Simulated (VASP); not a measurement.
Input of a VASP 6.6.1 run:

INCAR

```
SYSTEM = ZnS
PREC     = Accurate       ! precision mode
ENCUT    = 520            ! plane-wave cutoff, eV
EDIFF    = 1E-6           ! SCF threshold, eV
ISMEAR   = -1             ! smearing method
SIGMA    = 0.02           ! smearing width, eV
LREAL    = .FALSE.        ! projectors in reciprocal space
LASPH    = .TRUE.         ! aspherical terms in the spheres
NELM     = 100            ! most SCF steps
ALGO     = Normal         ! electronic algorithm
ISIF     = 2              ! what is computed and relaxed
LWAVE    = .FALSE.        ! write WAVECAR
LCHARG   = .TRUE.         ! write CHGCAR
GGA      = CA             ! functional
LELF     = .TRUE.         ! ELF
LVHAR    = .TRUE.       
NBANDS   = 26             ! bands
```

File KPOINTS:

```
regular mesh
0
G
  6 6 4
  0 0 0
```

Contents of POSCAR:

```
ZnS
1.0
    3.9064232502      0.0000000000      0.0000000000
   -1.9532116251      3.3830617726      0.0000000000
    0.0000000000      0.0000000000      5.5965743504
Zn S
2 2
Direct
    0.3333333333      0.6666666667      0.2500000000
    0.6666666667      0.3333333333      0.7500000000
    0.6666666667      0.3333333333      0.2500000000
    0.3333333333      0.6666666667      0.7500000000
```

Potentials or basis: VASP PAW LDA potentials, release 64 (Zn, S).

The run is started by

```console
$ cat potpaw_LDA.64/Zn/POTCAR potpaw_LDA.64/S/POTCAR > POTCAR
$ mpirun -np 1 vasp_std > vasp.out
```

Q: What does it give for the band gap on the k mesh?

A: 1.07 eV.

Q: Predict the pressure.

A: 0.3 GPa.

Stress tensor (GPa, compression positive):
```
0.35 0.00 0.00
0.00 0.35 0.00
0.00 0.00 0.13
```

A k mesh can miss the band edges.

Timing: the LDA single point behind this (4 atoms in its input) took 14 s on one MPI rank of Intel Xeon 6975P-C (Granite Rapids). The host was shared with other jobs, which can slow a run.
